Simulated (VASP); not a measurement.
Ba2PtBrO2, 6 atoms in the cell. Symmetry: R-3m, No. 166, trigonal system. Conventional cell: a = 4.328 Å, b = 4.328 Å, c = 29.742 Å, α = 90.00°, β = 90.00°, γ = 120.00°. Ba (site symmetry 3m) has 3 O at 2.61 Å and 3 Br at 3.47 Å and 3 Pt at 3.57 Å within 3.6 Å. Pt (site symmetry -3m) has 2 O at 1.81 Å within 2.4 Å. Within 4.6 Å of Br (site symmetry -3m) lie 6 Ba at 3.47 Å and 6 O at 4.02 Å and 6 Br at 4.33 Å. Within 2.4 Å of O (site symmetry 3m) lie 1 Pt at 1.81 Å. 

| Property | Result |
| --- | --- |
| Program | VASP 6.6.1 |
| Task | single point |
| Functional | PBE |
| Potentials or basis | VASP PAW PBE potentials, release 64 (Ba_sv, Pt, Br, O) |
| Cutoff | 520 eV |
| k mesh | 9 × 9 × 9 |
| Occupations | fermi-dirac, width 0.1 eV |
| Spin | no spin polarisation |
| Dipole correction | no |
| Further INCAR settings | ALGO = Normal; EDIFF = 1e-07; NBANDS = 34 |

Potentials or basis: VASP PAW PBE potentials, release 64 (Ba_sv, Pt, Br, O).

Launch:

```bash
$ cat potpaw_PBE.64/Ba_sv/POTCAR potpaw_PBE.64/Pt/POTCAR potpaw_PBE.64/Br/POTCAR potpaw_PBE.64/O/POTCAR > POTCAR
$ mpirun -np 1 vasp_std > vasp.out
```

Hardware: 1 thread of Oxide Virtual Turin-like Processor (shared host).

Task: Estimate the wall time of this run.

Result: Wall time 7.2 min on 1 thread of Oxide Virtual Turin-like Processor (shared host), peak memory 0.58 GiB. Counts: scf iterations 18, k points 85.
